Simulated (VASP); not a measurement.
# Zr5S2 (an interface model) in VASP: single point with PBE

Aim: the single point of Zr5S2 (an interface model) with PBE.

All numbers are computed with VASP 6.6.1; they aren't measurements. Logs are shortened: lines on timing, memory, paths and dates and some standing lists are left out, and cuts for length are marked.

## 1. The cell of the first run

The cell holds layers of an interface, 21 atoms: a = 6.384 Å, b = 6.384 Å, c = 25.275 Å, α = 90.00°, β = 90.00°, γ = 120.00°.

## 2. Single point, PBE

Contents of INCAR:

```
SYSTEM = Zr5S2
PREC     = Accurate       ! precision mode
ENCUT    = 400            ! plane-wave cutoff, eV
EDIFF    = 1E-6           ! SCF threshold, eV
ISMEAR   = 1              ! smearing method
SIGMA    = 0.1            ! smearing width, eV
LREAL    = .FALSE.        ! projectors in reciprocal space
LASPH    = .TRUE.         ! aspherical terms in the spheres
NELM     = 120            ! most SCF steps
ALGO     = Normal         ! electronic algorithm
ISIF     = 2              ! what is computed and relaxed
LWAVE    = .FALSE.        ! write WAVECAR
LCHARG   = .TRUE.         ! write CHGCAR
LDIPOL   = .TRUE.       
IDIPOL   = 3            
DIPOL    = 0.5 0.5 0.482
GGA      = PE             ! functional
LELF     = .TRUE.         ! ELF
LVHAR    = .TRUE.       
LVACPOTAV= .TRUE.       
NBANDS   = 124            ! bands
GGA_COMPAT= .FALSE.      
NELMDL   = -8
```

Contents of KPOINTS:

```
Automatic mesh
0
G
  4 4 1
  0 0 0
```

Contents of POSCAR:

```
Zr5S2
1.0
    0.0000000290      6.3838431441      0.0000000000
   -5.5285703511     -3.1919215469      0.0000000000
    0.0000000000      0.0000000000     25.2752336195
Zr S
15 6
Direct
    0.1666666667      0.3333333333      0.2769509515
    0.1666666667      0.8333333333      0.2769509515
    0.6666666667      0.3333333333      0.2769509515
    0.6666666667      0.8333333333      0.2769509515
    0.3268467718      0.6591247276      0.3736276168
    0.3333333333      0.1666666667      0.3762216670
    0.8408752724      0.6677220442      0.3736276168
    0.8322779558      0.1731532282      0.3736276168
    0.1552510672      0.3217762634      0.4820591041
    0.1782237366      0.8334748038      0.4820591041
    0.6665251962      0.3447489328      0.4820591041
    0.6666666667      0.8333333333      0.4728500588
    0.0077994408      0.1773221116      0.6246313014
    0.6695226709      0.4922005592      0.6246313014
    0.3226778884      0.8304773291      0.6246313014
    0.3333333333      0.1666666667      0.5593497741
    0.0000000000      0.5000000000      0.5587279578
    0.6666666667      0.8333333333      0.5698927974
   -0.0032143701      0.8351491011      0.6816539895
    0.6648508989      0.1616365288      0.6816539895
    0.3383634712      0.5032143701      0.6816539895
```

Potentials or basis: VASP PAW PBE potentials, release 64 (Zr_sv, S).

Launch:

```sh
cat potpaw_PBE.64/Zr_sv/POTCAR potpaw_PBE.64/S/POTCAR > POTCAR
mpirun -np 1 vasp_std > vasp.out
```

OUTCAR:

```text
SYSTEM = Zr5S2
   PREC = Accurate
   ENCUT = 400
   EDIFF = 1E-6
   ISMEAR = 1
   LREAL = .FALSE.
   LASPH = .TRUE.
   NELM = 120
   ISIF = 2
   GGA = PE
   NELMDL = -8

 ion  position               nearest neighbor table
   1  0.167  0.333  0.277-   5 3.04   8 3.06   6 3.11   3 3.19   3 3.19   2 3.19   2 3.19   4 3.19
                             4 3.19
   2  0.167  0.833  0.277-   7 3.04   5 3.06   6 3.11   4 3.19   4 3.19   1 3.19   1 3.19   3 3.19
                             3 3.19
   3  0.667  0.333  0.277-   8 3.04   7 3.06   6 3.11   1 3.19   1 3.19   4 3.19   4 3.19   2 3.19
                             2 3.19
   4  0.667  0.833  0.277-   7 3.08   5 3.08   8 3.08   2 3.19   2 3.19   3 3.19   3 3.19   1 3.19
                             1 3.19
   5  0.327  0.659  0.374-   1 3.04   2 3.06   4 3.08   7 3.13   8 3.13  12 3.13   6 3.17   6 3.22
                             7 3.25   8 3.25  10 3.27   9 3.32
   6  0.333  0.167  0.376-   1 3.11   3 3.11   2 3.11   5 3.17   7 3.17   8 3.17   8 3.22   7 3.22
                             5 3.22   9 3.25  11 3.25  10 3.25
   7  0.841  0.668  0.374-   2 3.04   3 3.06   4 3.08   5 3.13   8 3.13  12 3.13   6 3.17   6 3.22
                             5 3.25   8 3.25  11 3.27  10 3.32
   8  0.832  0.173  0.374-   3 3.04   1 3.06   4 3.08   7 3.13   5 3.13  12 3.13   6 3.17   6 3.22
                             7 3.25   5 3.25   9 3.27  11 3.32
   9  0.155  0.322  0.482-  17 2.68  16 2.69  12 3.13  11 3.19  10 3.19  11 3.20  10 3.20   6 3.25
                             8 3.27  12 3.27   5 3.32  13 3.72
  10  0.178  0.833  0.482-  17 2.68  16 2.69  12 3.13   9 3.19  11 3.19   9 3.20  11 3.20   6 3.25
                             5 3.27  12 3.27   7 3.32  15 3.72
  11  0.667  0.345  0.482-  17 2.68  16 2.69  12 3.13   9 3.19  10 3.19   9 3.20  10 3.20   6 3.25
                             7 3.27  12 3.27   8 3.32  14 3.72
  12  0.667  0.833  0.473-  18 2.45  11 3.13   9 3.13  10 3.13   7 3.13   5 3.13   8 3.13  10 3.27
                             9 3.27  11 3.27
  13  0.008  0.177  0.625-  21 2.54  20 2.58  18 2.59  19 2.59  17 2.67  16 2.68  14 3.61  15 3.61
                            15 3.66  14 3.66   9 3.72  15 3.79  14 3.79
  14  0.670  0.492  0.625-  20 2.54  19 2.58  18 2.59  21 2.59  17 2.67  16 2.68  13 3.61  15 3.61
                            13 3.66  15 3.66  11 3.72  15 3.79  13 3.79
  15  0.323  0.830  0.625-  19 2.54  21 2.58  18 2.59  20 2.59  17 2.67  16 2.68  14 3.61  13 3.61
                            13 3.66  14 3.66  10 3.72  14 3.79  13 3.79
  16  0.333  0.167  0.559-  13 2.68  14 2.68  15 2.68   9 2.69  11 2.69  10 2.69
  17  0.000  0.500  0.559-  14 2.67  15 2.67  13 2.67   9 2.68  11 2.68  10 2.68
  18  0.667  0.833  0.570-  12 2.45  15 2.59  14 2.59  13 2.59
  19  0.997  0.835  0.682-  15 2.54  14 2.58  13 2.59
  20  0.665  0.162  0.682-  14 2.54  13 2.58  15 2.59
  21  0.338  0.503  0.682-  13 2.54  15 2.58  14 2.59

  LATTYP: Found a hexagonal cell.
 ALAT       =     6.3838431441
 C/A-ratio  =     3.9592504153

  Lattice vectors:

 A1 = (   0.0000000290,   6.3838431441,   0.0000000000)
 A2 = (  -5.5285703511,  -3.1919215469,   0.0000000000)
[... 168 lines left out ...]
  volume/ion in A,a.u.               =      42.48       286.66
  Fermi-wavevector in a.u.,A,eV,Ry     =   1.020382  1.928242 14.166099  1.041179
  Thomas-Fermi vector in A             =   2.153948
   LORBIT       =      0    0 simple, 1 ext, 2 COOP (PROOUT), +10 PAW based schemes
   GGA     = PE    functional components
   LHFCALC =     F    Hartree Fock is set to
   AEXX    =    0.0000 exact exchange contribution
   IVDW    =     0    specifies the selected vdW correction
   LEPSILON=     F    determine dielectric tensor
   LRPA    =     F    only Hartree local field effects (RPA)
 non-spin polarized calculation
 Methfessel and Paxton  Order N= 1 SIGMA  =   0.10
  energy-cutoff  :      400.00
  volume of cell :      892.05
 maximum number of plane-waves:     16247
 NGX is ok and might be reduce to    42
   NGX = 21   NGY = 21   NGZ = 83

 dipolmoment           0.000000      0.000000     -0.041887 electrons x Angstroem

 number of electron     216.0000017 magnetization

 dipolmoment           0.000000      0.000000      0.221220 electrons x Angstroem

 Free energy of the ion-electron system (eV)
  ---------------------------------------------------
  ext. energy  EPLUGINS =         0.00000000
  ---------------------------------------------------
  free energy    TOTEN  =      -163.32827868 eV

  energy without entropy =     -163.32374468  energy(sigma->0) =     -163.32676735

 E-fermi :   2.0710     XC(G=0):  -6.1158

 val. band max:        2.0428419199   @ k =   0.2500  -0.0000   0.0000
 cond. band min:       2.0819473291   @ k =   0.5000  -0.0000   0.0000
 fundamental gap:      0.0391054093
 Fermi energy:         2.0710256377

 k-point     1 :       0.0000    0.0000    0.0000
  band No.  band energies     occupation
      1     -47.8667      2.00000
      2     -47.8460      2.00000
      3     -47.8460      2.00000
      4     -46.8436      2.00000
      5     -46.8111      2.00000
      6     -46.7585      2.00000
[... 481 lines left out ...]
    119       2.7444     -0.00000
    120       2.8266     -0.00000
 [bands above 120 left out]

------------------------ aborting loop because EDIFF is reached ----------------------------------------

  FORCE on cell =-STRESS in cart. coord.  units (eV):
  Direction    XX          YY          ZZ          XY          YZ          ZX
  --------------------------------------------------------------------------------------
  -------------------------------------------------------------------------------------
  Total       -0.8862277     -0.8862277     -0.5242476      0.0000001      0.0000000     -0.0000000
  in kB       -1.5917163     -1.5917163     -0.9415791      0.0000002      0.0000000     -0.0000000
  external PRESSURE =      -1.3750039 kB  Pullay stress =       0.0000000 kB

 VOLUME and BASIS-vectors are now :
 -----------------------------------------------------------------------------
  energy-cutoff  :      400.00
  volume of cell :      892.05
      direct lattice vectors                 reciprocal lattice vectors
     0.000000029  6.383843144  0.000000000    -0.090439294  0.156645453  0.000000000
    -5.528570351 -3.191921547  0.000000000    -0.180878589  0.000000001  0.000000000
     0.000000000  0.000000000 25.275233619     0.000000000  0.000000000  0.039564422

 POSITION                                       TOTAL-FORCE (eV/Angst)
 -----------------------------------------------------------------------------------
     -1.84286      0.00000      7.00000         0.159699      0.104013      0.020846
     -4.60714     -1.59596      7.00000        -0.169927      0.086297      0.020846
     -1.84286      3.19192      7.00000         0.010228     -0.190310      0.020846
     -4.60714      1.59596      7.00000         0.000000     -0.000000     -0.063860
     -3.64402     -0.01734      9.44353         0.004453     -0.008215     -0.003538
     -0.92143      1.59596      9.50909         0.000000     -0.000000     -0.004998
[... 13 lines left out ...]
     -0.89362      3.72837     17.22896        -0.014475     -0.001856     -0.003902
     -2.78206      0.55384     17.22896         0.008845     -0.011608     -0.003902
 -----------------------------------------------------------------------------------
    total drift:                               -0.000003     -0.000004      0.002269

  FREE ENERGIE OF THE ION-ELECTRON SYSTEM (eV)
  ---------------------------------------------------
  free  energy   TOTEN  =      -163.3282786800 eV

  energy  without entropy=     -163.3237446811  energy(sigma->0) =     -163.32676735

 vacuum level on the upper side and lower side of the slab         7.385         6.251
```

stdout:

```text
POSCAR found type information on POSCAR ZrS
 POSCAR found :  2 types and      21 ions
 scaLAPACK will be used
 -----------------------------------------------------------------------------
|                                                                             |
[... 26 lines left out ...]
|     field-free region was found. Please increase the size of  your cell     |
|     in the dimension of the dipole correction to obtain accurate            |
|     workfunction values.                                                    |
|                                                                             |
 -----------------------------------------------------------------------------
```

It took 48 min on 1 thread of Intel Xeon 8259CL, shared host; peak memory 0.76 GiB.

What came out:

```yaml
Free_energy: -163.3283 eV
Largest_force: 0.192 eV/Å
Band_gap_on_the_k_mesh: zero (bands 108 and 109 overlap by 0.59 eV)
```

Forces in eV/Å, atoms in the order of the input:
```
Zr   0.160  0.104  0.021
Zr  -0.170  0.086  0.021
Zr   0.010 -0.190  0.021
Zr   0.000  0.000 -0.064
Zr   0.004 -0.008 -0.004
Zr   0.000  0.000 -0.005
Zr   0.005  0.008 -0.004
Zr  -0.009  0.000 -0.004
Zr  -0.002  0.000 -0.005
Zr   0.001 -0.002 -0.005
Zr   0.001  0.002 -0.005
Zr   0.000  0.000  0.018
Zr   0.009 -0.002  0.009
Zr  -0.006 -0.007  0.009
Zr  -0.003  0.009  0.009
S    0.000  0.000  0.001
S    0.000  0.000  0.004
S    0.000  0.000 -0.007
S    0.006  0.013 -0.004
S   -0.014 -0.002 -0.004
S    0.009 -0.012 -0.004
```
